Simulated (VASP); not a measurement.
# NiPdO4 (a cell with a defect) in VASP: single point with r2SCAN

Aim: the single point of NiPdO4 (a cell with a defect) with r2SCAN.

Everything below comes from runs of VASP 6.6.1. Logs are shortened: lines on timing, memory, paths and dates and some standing lists are left out, and cuts for length are marked.

### Step 1. The cell of the first run

The cell holds a defect, 6 atoms: a = 3.699 Å, b = 3.673 Å, c = 5.221 Å, α = 89.83°, β = 89.84°, γ = 89.59°.

### Step 2. Single point, r2SCAN, collinear spin, ferromagnetic start

File POSCAR:

```
NiPdO4
1.0
   -2.6063600000      0.0052860000      2.6249360000
    2.5880520000      0.0055570000      2.6066270000
    0.0002710000      5.2209520000      0.0108440000
Pd Ni O
1 1 4
Direct
    0.0045400000      0.9785920000      0.0038130000
    0.5083410000      0.5003710000      0.5012060000
    0.9900690000      0.4821580000      0.2477410000
    0.4887270000      0.9768070000      0.7422050000
    0.0064210000      0.5048750000      0.7401140000
    0.5173120000      0.0012260000      0.2676060000
```

File INCAR.step1:

```
SYSTEM = NiPdO4
PREC = Accurate ; ENCUT = 520
ISMEAR = -5 ; SIGMA = 0.1
LREAL = .FALSE. ; LASPH = .TRUE.
NELM = 150 ; ISPIN = 2
MAGMOM = -0.4 -1.6 -0.4 -0.5 -0.4 -0.5 ; LMAXMIX = 4
NELECT = 46.0 ; NBANDS = 35
GGA = PE ; ALGO = Normal
EDIFF = 1E-4 ; LWAVE = .TRUE.
LCHARG = .FALSE.
```

File INCAR.step2:

```
SYSTEM = NiPdO4
PREC = Accurate ; ENCUT = 520
EDIFF = 1E-6 ; ISMEAR = -5
SIGMA = 0.1 ; LREAL = .FALSE.
LASPH = .TRUE. ; NELM = 150
ALGO = Normal ; ISIF = 2
LWAVE = .FALSE. ; LCHARG = .TRUE.
ISPIN = 2 ; MAGMOM = -0.4 -1.6 -0.4 -0.5 -0.4 -0.5
LORBIT = 11 ; LMAXMIX = 4
METAGGA = R2SCAN ; LMIXTAU = .TRUE.
LELF = .TRUE. ; LVHAR = .TRUE.
NELECT = 46.0 ; NBANDS = 35
ISTART = 1
```

File KPOINTS:

```
Automatic mesh
0
Gamma
  5 5 4
  0.5 0.5 0
```

Potentials or basis: VASP PAW PBE potentials, release 64 (Pd, Ni, O).

On the command line:

```bash
> cat potpaw_PBE.64/Pd/POTCAR potpaw_PBE.64/Ni/POTCAR potpaw_PBE.64/O/POTCAR > POTCAR
> cp INCAR.step1 INCAR
> mpirun -np 1 vasp_std > vasp.out
> cp INCAR.step2 INCAR
> mpirun -np 1 vasp_std > vasp.out
```

OUTCAR:

```text
SYSTEM = NiPdO4
   PREC = Accurate
   ENCUT = 520
   EDIFF = 1E-6
   ISMEAR = -5
   LREAL = .FALSE.
   LASPH = .TRUE.
   NELM = 150
   ISIF = 2
   ISPIN = 2
   LORBIT = 11
   METAGGA = R2SCAN
   NELECT = 46.0
   ISTART = 1

 ion  position               nearest neighbor table
   1  0.005  0.979  0.004-   3 2.22   5 2.22   3 2.25   4 2.25   6 2.27   6 2.35   4 2.35   5 2.37

   2  0.508  0.500  0.501-   4 2.16   6 2.20   6 2.21   3 2.22   5 2.23   5 2.23   4 2.30   3 2.33

   3  0.990  0.482  0.248-   2 2.22   1 2.22   1 2.25   2 2.33
   4  0.489  0.977  0.742-   2 2.16   1 2.25   2 2.30   1 2.35
   5  0.006  0.505  0.740-   1 2.22   2 2.23   2 2.23   1 2.37
   6  0.517  0.001  0.268-   2 2.20   2 2.21   1 2.27   1 2.35

  LATTYP: Found a triclinic cell.
 ALAT       =     3.6732204334
 B/A-ratio  =     1.4141390011
 C/A-ratio  =     1.4213585499
 COS(alpha) =     0.0000967559
 COS(beta)  =     0.0030233191
 COS(gamma) =     0.7020674656

  Lattice vectors:

 A1 = (   2.5880520000,   0.0055570000,   2.6066270000)
 A2 = (   5.1944120000,   0.0002710000,  -0.0183090000)
 A3 = (   0.0002710000,   5.2209520000,   0.0108440000)

Analysis of symmetry for initial positions (statically):
=====================================================================
 Subroutine PRICEL returns:
 Original cell was already a primitive cell.

 Routine SETGRP: Setting up the symmetry group for a
 triclinic supercell.

 Subroutine GETGRP returns: Found  1 space group operations
 (whereof  1 operations were pure point group operations)
 out of a pool of  2 trial point group operations.

The static configuration has the point symmetry C_1 .

Analysis of symmetry for dynamics (positions and initial velocities):
=====================================================================
 Subroutine PRICEL returns:
 Original cell was already a primitive cell.

 Routine SETGRP: Setting up the symmetry group for a
 triclinic supercell.

 Subroutine GETGRP returns: Found  1 space group operations
 (whereof  1 operations were pure point group operations)
 out of a pool of  2 trial point group operations.

The dynamic configuration has the point symmetry C_1 .

Analysis of structural, dynamic, and magnetic symmetry:
=====================================================================
 Subroutine PRICEL returns:
 Original cell was already a primitive cell.

 Routine SETGRP: Setting up the symmetry group for a
 triclinic supercell.

 Subroutine GETGRP returns: Found  1 space group operations
 (whereof  1 operations were pure point group operations)
 out of a pool of  2 trial point group operations.

[... 140 lines left out ...]
   LRPA    =     F    only Hartree local field effects (RPA)
 spin polarized calculation
 Fermi weights with tetrahedron method with Bloechl corrections
  energy-cutoff  :      520.00
  volume of cell :       70.94
 maximum number of plane-waves:      1936
   NGX = 13   NGY = 13   NGZ = 19

 number of electron      46.0000005 magnetization      -3.8085236

 Free energy of the ion-electron system (eV)
  ---------------------------------------------------
  ext. energy  EPLUGINS =         0.00000000
  ---------------------------------------------------
  free energy    TOTEN  =       -51.50040845 eV

  energy without entropy =      -51.50040845  energy(sigma->0) =      -51.50040845

 E-fermi :   4.1129     XC(G=0): -12.0092

 val. band max:        4.1437073010   @ k =  -0.1000   0.1000   0.0000
 cond. band min:       3.9973415511   @ k =   0.3000   0.1000   0.5000
 fundamental gap:     -0.1463657499
 Fermi energy:         4.1129268053

 spin component 1

 k-point     1 :       0.1000    0.1000    0.0000
  band No.  band energies     occupation
      1     -15.4999      1.00000
      2     -14.3695      1.00000
      3     -13.8060      1.00000
      4     -12.9175      1.00000
      5      -2.3825      1.00000
      6      -1.6207      1.00000
[... 901 lines left out ...]
     34      18.7744      0.00000
     35      19.4205      0.00000

 [... further k-points ...]

 spin component 2

 k-point     1 :       0.1000    0.1000    0.0000
  band No.  band energies     occupation
      1     -16.2936      1.00000
      2     -15.2668      1.00000
      3     -14.7507      1.00000
      4     -13.9413      1.00000
      5      -2.9066      1.00000
      6      -2.2889      1.00000
[... 901 lines left out ...]
     34      18.5943      0.00000
     35      19.1528      0.00000

 [... further k-points ...]
[... 5 lines left out ...]
  --------------------------------------------------------------------------------------
  -------------------------------------------------------------------------------------
  Total       12.1517698     11.5305947     12.2768553     -1.9287876      0.0854004     -0.4867545
  in kB      274.4541411    260.4245721    277.2792635    -43.5626875      1.9288134    -10.9936085
  external PRESSURE =     270.7193256 kB  Pullay stress =       0.0000000 kB

 VOLUME and BASIS-vectors are now :
 -----------------------------------------------------------------------------
  energy-cutoff  :      520.00
  volume of cell :       70.94
      direct lattice vectors                 reciprocal lattice vectors
    -2.606360000  0.005286000  2.624936000    -0.191843168 -0.000385666  0.190476903
     2.588052000  0.005557000  2.606627000     0.193190726 -0.000408450  0.191824387
     0.000271000  5.220952000  0.010844000    -0.000011392  0.191536775 -0.000397021

 POSITION                                       TOTAL-FORCE (eV/Angst)
 -----------------------------------------------------------------------------------
      2.52082      0.02537      2.56278         0.380054     -0.179736      0.161159
     -0.02980      2.62224      2.64408        -0.004097      0.029632      0.030623
     -1.33256      1.30136      3.85836        -0.486305      0.047640      0.148175
      1.25443      3.88303      3.83710         0.365392      0.196477      0.132240
      1.29011      3.86694      1.34090         0.105464     -0.017423     -0.279015
     -1.34506      1.39990      1.36401        -0.360509     -0.076590     -0.193182
 -----------------------------------------------------------------------------------
    total drift:                                0.002242     -0.001573     -0.005939

  FREE ENERGIE OF THE ION-ELECTRON SYSTEM (eV)
  ---------------------------------------------------
  free  energy   TOTEN  =       -51.5004084496 eV

  energy  without entropy=      -51.5004084496  energy(sigma->0) =      -51.50040845

 total charge

# of ion       s       p       d       tot
------------------------------------------
    1        0.385   0.470   8.373   9.228
    2        0.315   0.359   8.185   8.859
    3        1.602   3.354   0.000   4.957
    4        1.601   3.354   0.000   4.955
    5        1.601   3.354   0.000   4.954
    6        1.600   3.358   0.000   4.958
--------------------------------------------------
tot          7.104  14.249  16.558  37.911

 magnetization (x)

# of ion       s       p       d       tot
------------------------------------------
    1        0.013   0.017  -0.469  -0.439
    2        0.018   0.018  -1.601  -1.565
    3       -0.009  -0.360   0.000  -0.369
    4       -0.010  -0.444   0.000  -0.454
    5       -0.009  -0.398   0.000  -0.407
    6       -0.010  -0.411   0.000  -0.421
--------------------------------------------------
tot         -0.007  -1.578  -2.070  -3.655
```

OUTCAR.step1:

```text
SYSTEM = NiPdO4
   PREC = Accurate
   ENCUT = 520
   ISMEAR = -5
   LREAL = .FALSE.
   LASPH = .TRUE.
[... 2091 lines left out ...]
      1.25443      3.88303      3.83710         0.304063      0.302013      0.042851
      1.29011      3.86694      1.34090        -0.010478      0.113923     -0.340637
     -1.34506      1.39990      1.36401        -0.317688     -0.146200     -0.132222
 -----------------------------------------------------------------------------------
    total drift:                               -0.000243     -0.000161      0.000594

  FREE ENERGIE OF THE ION-ELECTRON SYSTEM (eV)
  ---------------------------------------------------
  free  energy   TOTEN  =       -22.3763215052 eV

  energy  without entropy=      -22.3763215052  energy(sigma->0) =      -22.37632151
```

OSZICAR.step1:

```text
N       E                     dE             d eps       ncg     rms          rms(c)
DAV:   1     0.416348771658E+03    0.41635E+03   -0.22193E+04  7148   0.140E+03
DAV:   2     0.521957502076E+01   -0.41113E+03   -0.37063E+03  7769   0.359E+02
DAV:   3    -0.345512777368E+02   -0.39771E+02   -0.37904E+02  8173   0.119E+02
DAV:   4    -0.353433152029E+02   -0.79204E+00   -0.78868E+00  8176   0.179E+01
DAV:   5    -0.353570145475E+02   -0.13699E-01   -0.13694E-01  9000   0.235E+00    0.469E+01
DAV:   6    -0.101303024599E+03   -0.65946E+02   -0.84607E+02  8811   0.243E+02    0.105E+02
DAV:   7    -0.504626291096E+02    0.50840E+02   -0.82233E+01  8220   0.663E+01    0.489E+01
DAV:   8    -0.357941925881E+02    0.14668E+02   -0.45423E+01  8024   0.802E+01    0.311E+01
DAV:   9    -0.226856569089E+02    0.13109E+02   -0.14042E+01  8576   0.630E+01    0.134E+01
DAV:  10    -0.223722238608E+02    0.31343E+00   -0.34205E+00 10330   0.163E+01    0.572E+00
DAV:  11    -0.223771011054E+02   -0.48772E-02   -0.32353E-01  9265   0.451E+00    0.420E+00
DAV:  12    -0.224094465031E+02   -0.32345E-01   -0.30473E-01  9354   0.435E+00    0.353E+00
DAV:  13    -0.224083270424E+02    0.11195E-02   -0.15329E-01  9509   0.323E+00    0.263E+00
DAV:  14    -0.223877631275E+02    0.20564E-01   -0.91596E-02  9507   0.261E+00    0.105E+00
DAV:  15    -0.223789070898E+02    0.88560E-02   -0.24298E-02  9140   0.150E+00    0.550E-01
DAV:  16    -0.223764569316E+02    0.24502E-02   -0.58185E-03  8688   0.101E+00    0.227E-01
DAV:  17    -0.223762295016E+02    0.22743E-03   -0.15623E-03  7822   0.334E-01    0.114E-01
DAV:  18    -0.223763215052E+02   -0.92004E-04   -0.17729E-04  5047   0.219E-01
   1 F= -.22376322E+02 E0= -.22376322E+02  d E =0.000000E+00  mag=    -2.3294
```

It took 13 min on 1 thread of AMD EPYC 9R45 (Zen 5), shared host; peak memory 0.32 GiB.

Results:

* Free energy: -51.5004 eV
* Largest force: 0.511 eV/Å
* Net moment: -3.81 μB per cell
* Site moments: Pd -0.44; Ni -1.56; O -0.37, -0.45, -0.41, -0.42 μB
* Valence electrons inside the program's atomic spheres: Pd 9.23; Ni 8.86; O 4.96, 4.95 (each value once)

Forces on the atoms (eV/Å):
```
Pd   0.380 -0.180  0.161
Ni  -0.004  0.030  0.031
O   -0.486  0.048  0.148
O    0.365  0.196  0.132
O    0.105 -0.017 -0.279
O   -0.361 -0.077 -0.193
```

Levels at points of the mesh, in eV from the Fermi level:
Spin up:
```
           k point  band 17  band 18  band 19  band 20  band 21  band 22  band 23  band 24  band 25  band 26
(0.50, 0.50, 0.00)    -1.93    -1.74    -0.77    -0.70    -0.34    -0.05     0.99     1.15     1.25     1.39
(0.50, 0.50, 0.50)    -1.76    -1.59    -0.75    -0.60    -0.46    -0.22     0.03     0.17     1.20     1.40
```
Spin down:
```tsv
k point	band 22	band 23	band 24	band 25	band 26	band 27	band 28	band 29
(0.50, 0.50, 0.00)	-1.24	-0.78	-0.31	-0.19	0.30	7.58	8.37	9.76
(0.50, 0.50, 0.50)	-1.51	-1.39	-1.18	-0.65	0.32	8.02	9.39	9.67
```

Caveat: the cell carries a net charge on a neutralising background, which shifts energy and pressure; the cell is charged against a uniform background, so pressure and absolute levels hang on convention; the PAW data sets were made with another functional, which shifts forces and pressure a little; semilocal functionals often make such compounds metallic where correlation or magnetic order opens a gap, which also shifts bond lengths; tetrahedron occupations give inexact forces and stress in metals.
